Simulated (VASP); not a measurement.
# Mo2W3 (P-4m2) in VASP: further runs

Runs on Mo2W3. Level: PBE. Tasks: single point.

Everything below comes from runs of VASP 6.6.1. Logs are shortened: lines on timing, memory, paths and dates and some standing lists are left out, and cuts for length are marked.

**1. The cell of the first run**

Symmetry: P-4m2, No. 115, tetragonal system. The conventional cell has a = 3.091 Å, b = 3.091 Å, c = 9.069 Å, α = 90.00°, β = 90.00°, γ = 90.00°. Within 3.5 Å of Mo (site symmetry 2mm) lie 7 W at 2.62 to 3.27 Å and 4 Mo at 3.09 Å. Within 3.5 Å of W (site symmetry -4m2) lie 4 Mo at 2.62 Å and 4 W at 3.09 Å. Within 3.5 Å of W (site symmetry 2mm) lie 5 Mo at 2.68 to 3.27 Å and 8 W at 2.78 to 3.09 Å.

The cell was generated, and may not be a known phase.

**2. Single point, PBE**

The input, INCAR:

```
ALGO = Normal ; EDIFF = 1E-6
ENCUT = 500 ; GGA = PE
GGA_COMPAT = False ; ISIF = 2
ISMEAR = 0 ; LASPH = True
LCHARG = True ; LELF = True
LREAL = False ; LVHAR = True
LWAVE = False ; NBANDS = 43
NELM = 120 ; PREC = Accurate
SIGMA = 0.2
```

The input, KPOINTS:

```
k-points
0
Gamma
  5 5 3
```

The input, POSCAR:

```
Mo2W3
1.0
    3.0905610645      0.0000000000      0.0000000000
    0.0000000000      3.0905610645      0.0000000000
    0.0000000000      0.0000000000      9.0693196438
Mo W
2 3
Direct
    0.5000000000      0.0000000000      0.2339021673
    0.0000000000      0.5000000000      0.7660978327
    0.0000000000      0.0000000000      0.0000000000
    0.5000000000      0.0000000000      0.5944100789
    0.0000000000      0.5000000000      0.4055899211
```

Potentials or basis: VASP PAW PBE potentials, release 64 (Mo_sv, W_sv).

Launch:

```
cat potpaw_PBE.64/Mo_sv/POTCAR potpaw_PBE.64/W_sv/POTCAR > POTCAR
mpirun -np 1 vasp_std > vasp.out
```

OUTCAR:

```text
EDIFF = 1E-6
   ENCUT = 500
   GGA = PE
   ISIF = 2
   ISMEAR = 0
   LASPH = True
   LREAL = False
   NELM = 120
   PREC = Accurate

 ion  position               nearest neighbor table
   1  0.500  0.000  0.234-   3 2.62   3 2.62   5 2.68   5 2.68   5 2.68   5 2.68   4 3.27
   2  0.000  0.500  0.766-   3 2.62   3 2.62   4 2.68   4 2.68   4 2.68   4 2.68   5 3.27
   3  0.000  0.000  0.000-   1 2.62   2 2.62   2 2.62   1 2.62
   4  0.500  0.000  0.594-   2 2.68   2 2.68   2 2.68   2 2.68   5 2.78   5 2.78   5 2.78   5 2.78
                             1 3.27
   5  0.000  0.500  0.406-   1 2.68   1 2.68   1 2.68   1 2.68   4 2.78   4 2.78   4 2.78   4 2.78
                             2 3.27

  LATTYP: Found a simple tetragonal cell.
 ALAT       =     3.0905610645
 C/A-ratio  =     2.9345220672

  Lattice vectors:

 A1 = (   3.0905610645,   0.0000000000,   0.0000000000)
 A2 = (   0.0000000000,   3.0905610645,   0.0000000000)
 A3 = (   0.0000000000,   0.0000000000,   9.0693196438)

Analysis of symmetry for initial positions (statically):
=====================================================================
 Subroutine PRICEL returns:
 Original cell was already a primitive cell.

 Routine SETGRP: Setting up the symmetry group for a
 simple tetragonal supercell.

 Subroutine GETGRP returns: Found  8 space group operations
 (whereof  8 operations were pure point group operations)
 out of a pool of 16 trial point group operations.

The static configuration has the point symmetry D_2d.

Analysis of symmetry for dynamics (positions and initial velocities):
=====================================================================
 Subroutine PRICEL returns:
 Original cell was already a primitive cell.

 Routine SETGRP: Setting up the symmetry group for a
 simple tetragonal supercell.

 Subroutine GETGRP returns: Found  8 space group operations
 (whereof  8 operations were pure point group operations)
 out of a pool of 16 trial point group operations.

The dynamic configuration has the point symmetry D_2d.

 Subroutine INISYM returns: Found  8 space group operations
 (whereof  8 operations are pure point group operations),
 and found     1 'primitive' translations

----------------------------------------------------------------------------------------

                                     Primitive cell

  volume of cell :      86.6262

  direct lattice vectors                    reciprocal lattice vectors
     3.090561065  0.000000000  0.000000000     0.323565844  0.000000000  0.000000000
     0.000000000  3.090561065  0.000000000     0.000000000  0.323565844  0.000000000
     0.000000000  0.000000000  9.069319644     0.000000000  0.000000000  0.110261854

  length of vectors
     3.090561065  3.090561065  9.069319644     0.323565844  0.323565844  0.110261854

  position of ions in fractional coordinates (direct lattice)
     0.500000000  0.000000000  0.233902167
     0.000000000  0.500000000  0.766097833
     0.000000000  0.000000000  0.000000000
     0.500000000  0.000000000  0.594410079
     0.000000000  0.500000000  0.405589921

  ion indices of the primitive-cell ions
   primitive index   ion index
                 1           1
                 2           2
                 3           3
                 4           4
                 5           5

----------------------------------------------------------------------------------------

 KPOINTS: k-points

Automatic generation of k-mesh.
 Grid dimensions read from file:
 generate k-points for:    5    5    3

 Generating k-lattice:

  Cartesian coordinates                     Fractional coordinates (reciprocal lattice)
     0.064713169  0.000000000  0.000000000     0.200000000  0.000000000  0.000000000
     0.000000000  0.064713169  0.000000000     0.000000000  0.200000000  0.000000000
     0.000000000  0.000000000  0.036753951     0.000000000  0.000000000  0.333333333

  Length of vectors
     0.064713169  0.064713169  0.036753951

  Shift w.r.t. Gamma in fractional coordinates (k-lattice)
     0.000000000  0.000000000  0.000000000

 Subroutine IBZKPT returns following result:
 ===========================================

 Found     12 irreducible k-points:

 Following reciprocal coordinates:
            Coordinates               Weight
  0.000000  0.000000  0.000000      1.000000
  0.200000  0.000000  0.000000      4.000000
  0.400000  0.000000  0.000000      4.000000
  0.200000  0.200000  0.000000      4.000000
  0.400000  0.200000  0.000000      8.000000
  0.400000  0.400000  0.000000      4.000000
  0.000000  0.000000  0.333333      2.000000
  0.200000  0.000000  0.333333      8.000000
  0.400000  0.000000  0.333333      8.000000
  0.200000  0.200000  0.333333      8.000000
  0.400000  0.200000  0.333333     16.000000
  0.400000  0.400000  0.333333      8.000000
   k-points           NKPTS =     12   k-points in BZ     NKDIM =     12   number of bands    NBANDS=     43
   number of dos      NEDOS =    301   number of ions     NIONS =      5
   total plane-waves  NPLWV =  40320
   dimension x,y,z NGX =    24 NGY =   24 NGZ =   70
   dimension x,y,z NGXF=    48 NGYF=   48 NGZF=  140
   ions per type =               2   3
   NGX,Y,Z   is equivalent  to a cutoff of  12.91, 12.91, 12.83 a.u.
   NGXF,Y,Z  is equivalent  to a cutoff of  25.82, 25.82, 25.66 a.u.
 SYSTEM =  unknown system
   PREC   = accura    normal or accurate (medium, high low for compatibility)
   ISTART =      0    job   : 0-new  1-cont  2-samecut
   ICHARG =      2    charge: 1-file 2-atom 10-const
   ISPIN  =      1    spin polarized calculation?
   LNONCOLLINEAR =      F non collinear calculations
   LSORBIT =      F    spin-orbit coupling
   LASPH  =      T    aspherical Exc in radial PAW
   ENCUT  =  500.0 eV  36.75 Ry    6.06 a.u.   5.63  5.63 16.54*2*pi/ulx,y,z
   NELM   =    120;   NELMIN=  2; NELMDL= -5     # of ELM steps
   EDIFF  = 0.1E-05   stopping-criterion for ELM
   LREAL  =      F    real-space projection
   EDIFFG = 0.1E-04   stopping-criterion for IOM
   NSW    =      0    number of steps for IOM
   IBRION =     -1    ionic relax: 0-MD 1-quasi-New 2-CG
   NFREE  =      0    steps in history (QN), initial steepest desc. (CG)
   ISIF   =      2    stress and relaxation
   ISYM   =      2    0-nonsym 1-usesym 2-fastsym
   POTIM  = 0.5000    time-step for ionic-motion
   TEBEG  =    0.0;   TEEND  =   0.0 temperature during run
   PSTRESS=    0.0 pullay stress
   NELECT =      70.0000    total number of electrons
   NUPDOWN=      -1.0000    fix difference up-down
   EMIN   =  10.00;   EMAX   =-10.00  energy-range for DOS
   EFERMI =   0.00;   METHOD = LEGACY
   ISMEAR =     0;   SIGMA  =   0.20  broadening in eV -4-tet -1-fermi 0-gaus
   EFERMI_NEDOS =   21; number of points for ismear=-14 and -15
   IALGO  =     38    algorithm
   IMIX   =      4    mixing-type and parameters
     AMIX     =   0.40;   BMIX     =  1.00
     AMIX_MAG =   1.60;   BMIX_MAG =  1.00
  volume/ion in A,a.u.               =      17.33       116.92
  Fermi-wavevector in a.u.,A,eV,Ry     =   1.524840  2.881531 31.635426  2.325138
  Thomas-Fermi vector in A             =   2.633092
   LORBIT       =      0    0 simple, 1 ext, 2 COOP (PROOUT), +10 PAW based schemes
   GGA     = PE    functional components
   LHFCALC =     F    Hartree Fock is set to
   AEXX    =    0.0000 exact exchange contribution
   IVDW    =     0    specifies the selected vdW correction
   LEPSILON=     F    determine dielectric tensor
   LRPA    =     F    only Hartree local field effects (RPA)
 non-spin polarized calculation
 Gauss-broadening in eV      SIGMA  =   0.20
  energy-cutoff  :      500.00
  volume of cell :       86.63
 maximum number of plane-waves:      2215
 NGX is ok and might be reduce to    24
   NGX = 11   NGY = 11   NGZ = 33

 number of electron      70.0000002 magnetization

 Free energy of the ion-electron system (eV)
  ---------------------------------------------------
  ext. energy  EPLUGINS =         0.00000000
  ---------------------------------------------------
  free energy    TOTEN  =       -57.60420429 eV

  energy without entropy =      -57.52892517  energy(sigma->0) =      -57.56656473

 E-fermi :  10.2475     XC(G=0): -12.8938

 val. band max:       10.2294256699   @ k =   0.0000   0.0000   0.3333
 cond. band min:      10.2695982030   @ k =   0.4000   0.2000   0.3333
 fundamental gap:      0.0401725331
 Fermi energy:        10.2475038997

 k-point     1 :       0.0000    0.0000    0.0000
  band No.  band energies     occupation
      1     -63.7905      2.00000
      2     -63.6301      2.00000
      3     -63.5302      2.00000
      4     -50.2449      2.00000
      5     -50.2427      2.00000
      6     -28.0918      2.00000
[... 35 lines left out ...]
     42      11.9125      0.00000
     43      12.3375      0.00000

 k-point     2 :       0.2000    0.0000    0.0000
  band No.  band energies     occupation
      1     -63.7864      2.00000
      2     -63.6161      2.00000
      3     -63.5353      2.00000
      4     -50.2360      2.00000
      5     -50.2342      2.00000
      6     -28.1148      2.00000
[... 35 lines left out ...]
     42      12.2693      0.00000
     43      12.4860      0.00000

 k-point     3 :       0.4000    0.0000    0.0000
  band No.  band energies     occupation
      1     -63.7796      2.00000
      2     -63.5840      2.00000
      3     -63.5531      2.00000
      4     -50.2213      2.00000
      5     -50.2205      2.00000
      6     -28.2174      2.00000
[... 35 lines left out ...]
     42      12.6647      0.00000
     43      13.0854      0.00000

 k-point     4 :       0.2000    0.2000    0.0000
  band No.  band energies     occupation
      1     -63.7822      2.00000
      2     -63.6040      2.00000
      3     -63.5386      2.00000
      4     -50.2269      2.00000
      5     -50.2254      2.00000
      6     -28.1087      2.00000
[... 311 lines left out ...]
     42      12.5592      0.00000
     43      12.7371      0.00000

 k-point    11 :       0.4000    0.2000    0.3333
  band No.  band energies     occupation
      1     -63.7755      2.00000
      2     -63.5767      2.00000
      3     -63.5517      2.00000
      4     -50.2120      2.00000
      5     -50.2114      2.00000
      6     -28.1794      2.00000
[... 35 lines left out ...]
     42      12.9056      0.00000
     43      13.7300      0.00000

 k-point    12 :       0.4000    0.4000    0.3333
  band No.  band energies     occupation
      1     -63.7688      2.00000
      2     -63.5620      2.00000
      3     -63.5524      2.00000
      4     -50.1968      2.00000
      5     -50.1967      2.00000
      6     -28.2107      2.00000
[... 35 lines left out ...]
     42      13.6925      0.00000
     43      13.7143      0.00000

------------------------ aborting loop because EDIFF is reached ----------------------------------------

  FORCE on cell =-STRESS in cart. coord.  units (eV):
  Direction    XX          YY          ZZ          XY          YZ          ZX
  --------------------------------------------------------------------------------------
  -------------------------------------------------------------------------------------
  Total        0.0656618      0.0656618      0.3504538      0.0000000     -0.0000000      0.0000000
  in kB        1.2144348      1.2144348      6.4817451      0.0000000     -0.0000000      0.0000000
  external PRESSURE =       2.9702049 kB  Pullay stress =       0.0000000 kB

 VOLUME and BASIS-vectors are now :
 -----------------------------------------------------------------------------
  energy-cutoff  :      500.00
  volume of cell :       86.63
      direct lattice vectors                 reciprocal lattice vectors
     3.090561065  0.000000000  0.000000000     0.323565844  0.000000000  0.000000000
     0.000000000  3.090561065  0.000000000     0.000000000  0.323565844  0.000000000
     0.000000000  0.000000000  9.069319644     0.000000000  0.000000000  0.110261854

 POSITION                                       TOTAL-FORCE (eV/Angst)
 -----------------------------------------------------------------------------------
      1.54528      0.00000      2.12133        -0.000000      0.000000     -0.043855
      0.00000      1.54528      6.94799         0.000000      0.000000      0.043855
      0.00000      0.00000      0.00000         0.000000      0.000000      0.000000
      1.54528      0.00000      5.39090         0.000000      0.000000     -0.016545
      0.00000      1.54528      3.67842         0.000000      0.000000      0.016545
 -----------------------------------------------------------------------------------
    total drift:                                0.000000      0.000000      0.000000

  FREE ENERGIE OF THE ION-ELECTRON SYSTEM (eV)
  ---------------------------------------------------
  free  energy   TOTEN  =       -57.6042042937 eV

  energy  without entropy=      -57.5289251651  energy(sigma->0) =      -57.56656473
```

Wall time 51 s (1 thread of Intel Xeon 8481C, shared host); peak memory 0.2 GiB.

What came out:

| Property | Result |
| --- | --- |
| Free energy | -57.6042 eV |
| Pressure | 0.3 GPa |
| Largest force | 0.044 eV/Å |
| Band gap on the k mesh | zero (bands 35 and 36 overlap by 1.23 eV) |

Forces on the atoms (eV/Å):
```
Mo   0.000  0.000 -0.044
Mo   0.000  0.000  0.044
W    0.000  0.000  0.000
W    0.000  0.000 -0.017
W    0.000  0.000  0.017
```

Caveat: the k points lie up to 0.41 Å⁻¹ apart, too coarse for converged energies and pressures of a metal; spin-orbit coupling is left out, which moves the levels of the heavy elements.

**3. Single point, PBE**

The input, INCAR:

```
SYSTEM = Mo2W3
ALGO = Normal
EDIFF = 1E-6
ENCUT = 500
GGA = PE
GGA_COMPAT = .False.
ISIF = 2
ISMEAR = 0
LASPH = .True.
LCHARG = .True.
LELF = .True.
LREAL = .False.
LVHAR = .True.
LWAVE = .False.
NBANDS = 43
NELM = 120
PREC = Accurate
SIGMA = 0.2
```

The input, KPOINTS:

```
k-points
0
Gamma
  5 5 3
  0 0 0
```

The input, POSCAR:

```
Mo2W3
1.0
    3.0914524130      0.0000000000      0.0000000000
    0.0000000000      3.0914524130      0.0000000000
    0.0000000000      0.0000000000      9.0762247900
Mo W
2 3
Direct
    0.5000000000      0.0000000000      0.2336187281
    0.0000000000      0.5000000000      0.7663812719
    0.0000000000      0.5000000000      0.4053531500
    0.5000000000      0.0000000000      0.5946468500
    0.5000000000      0.5000000000      0.0000000000
```

Potentials or basis: VASP PAW PBE potentials, release 64 (Mo_sv, W_sv).

Launch:

```
cat potpaw_PBE.64/Mo_sv/POTCAR potpaw_PBE.64/W_sv/POTCAR > POTCAR
mpirun -np 1 vasp_std > vasp.out
```

It took 47 s on 1 thread of Intel Xeon 8481C, shared host; peak memory 0.2 GiB.

The run converged. Its results:

```yaml
Free_energy: -57.6044 eV
Pressure: -0.1 GPa
Largest_force: 0.054 eV/Å
Band_gap_on_the_k_mesh: zero (bands 35 and 36 overlap by 1.23 eV)
```

Forces in eV/Å, atoms in the order of the input:
```
Mo   0.000  0.000 -0.013
Mo   0.000  0.000  0.013
W    0.000  0.000  0.054
W    0.000  0.000 -0.054
W    0.000  0.000  0.000
```

Stress tensor (GPa, compression positive):
```
-0.23  0.00  0.00
 0.00 -0.23  0.00
 0.00  0.00  0.25
```

Levels at points of the mesh, in eV from the Fermi level:
```tsv
k point	band 32	band 33	band 34	band 35	band 36	band 37	band 38	band 39
(0.00, 0.00, 0.00)	-0.90	-0.90	-0.14	0.79	0.87	0.87	0.89	1.10
```

Caveat: the k points lie up to 0.41 Å⁻¹ apart, too coarse for converged energies and pressures of a metal; spin-orbit coupling is left out, which moves the levels of the heavy elements.

The gap in the log of VASP goes by the Fermi energy; the results here count the filled bands.